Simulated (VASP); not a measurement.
Set up this calculation in VASP 6.6.1, as the native input.

```
Task                   : single point
Functional             : LDA
Potentials or basis    : VASP PAW LDA potentials, release 64 (B)
Cutoff                 : 520 eV
k mesh                 : 33 × 33 × 14
Occupations            : gaussian, width 0.15 eV
Spin                   : no spin polarisation
Dipole correction      : no
Further INCAR settings : ALGO = Normal; EDIFF = 1e-06; NBANDS = 8
```

The structure of B lies in POSCAR:

```
B
1.0
    1.7024335758      0.0000000000      0.0000000000
   -0.8512167879      1.4596072177      0.0000000000
    0.0000000000      0.0000000000      3.6354228500
B
1
Direct
    0.0000000000      0.0000000000      0.0000000000
```

This isn't the form of B at room conditions, which is rhombohedral.

This cell differs from its parent crystal: strain -0.0100 x Voigt [0, 1, 0, 0, 0, 0].

One way to write it, as run:

INCAR

```
PREC = Accurate
ENCUT = 520
EDIFF = 1E-6
ISMEAR = 0
SIGMA = 0.15
LREAL = False
LASPH = True
NELM = 60
ALGO = Normal
ISIF = 2
LWAVE = False
LCHARG = False
NBANDS = 8
```

KPOINTS

```
regular mesh
0
Gamma
  33 33 14
```

Potentials or basis: VASP PAW LDA potentials, release 64 (B).

Launch:

```bash
$ cat potpaw_LDA.64/B/POTCAR > POTCAR
$ mpirun -np 1 vasp_std > vasp.out
```

It gave:

| Quantity | Value |
| --- | --- |
| Pressure | -0.1 GPa |
| Band gap on the k mesh | zero (an odd number of electrons rules out a gap without spin polarisation) |

Caveat: the cell differs from its parent crystal (strain -0.0100 x Voigt [0, 1, 0, 0, 0, 0]); the stress differs along the axes, from -2 to 3 GPa; an odd number of electrons without spin polarisation forces a metal; a magnetic or distorted state may lie lower.

It took 65 s on 1 thread of AMD EPYC 9R45 96-Core Processor (Zen 5), with other jobs on the host, peak memory 0.21 GiB.
